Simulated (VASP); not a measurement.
The system is Rh.

```
CELL_PARAMETERS angstrom
0.00000 1.89000 1.89000
1.89000 0.00000 1.89000
1.89000 1.89000 0.00000
ATOMIC_POSITIONS crystal
Rh 0.00000 0.00000 0.00000
```

```yaml
Program: VASP 6.6.1
Task: relaxation of cell and atoms
Functional: LDA
Potentials_or_basis: VASP PAW LDA potentials, release 64 (Rh_pv)
Cutoff: 500 eV
k_mesh: 18 × 18 × 18
Occupations: gaussian, width 0.1 eV
Spin: no spin polarisation
```

At the start: pressure -5.4 GPa; volume 13.50 Å³/atom.

Question: Where does the relaxation end?

Answer: Over 4 steps the energy falls by 4.1 meV/atom and the volume is 13.26 Å³/atom (-1.8 %); space group Fm-3m (No. 225, to 0.1 Å) before and after.

The path:
```csv
step,energy change (eV),largest force (eV/Å),pressure (GPa),volume (Å³)
1,0.0000,0.0000,-5.41,13.50
2,0.0286,0.0000,17.47,12.63
3,-0.0041,0.0000,-0.11,13.27
4,-0.0041,0.0000,0.00,13.26
```

Final structure:
```
Rh
1.0
     0.00000    1.87871    1.87871
     1.87871    0.00000    1.87871
     1.87871    1.87871    0.00000
Rh
1
Direct
  0.00000 0.00000 0.00000
```

The LDA cell relaxation behind this took 59 s on one MPI rank of Intel Xeon 8481C. Launch command: `mpirun -np 1 vasp_std > vasp.out`. The host was shared with other jobs.
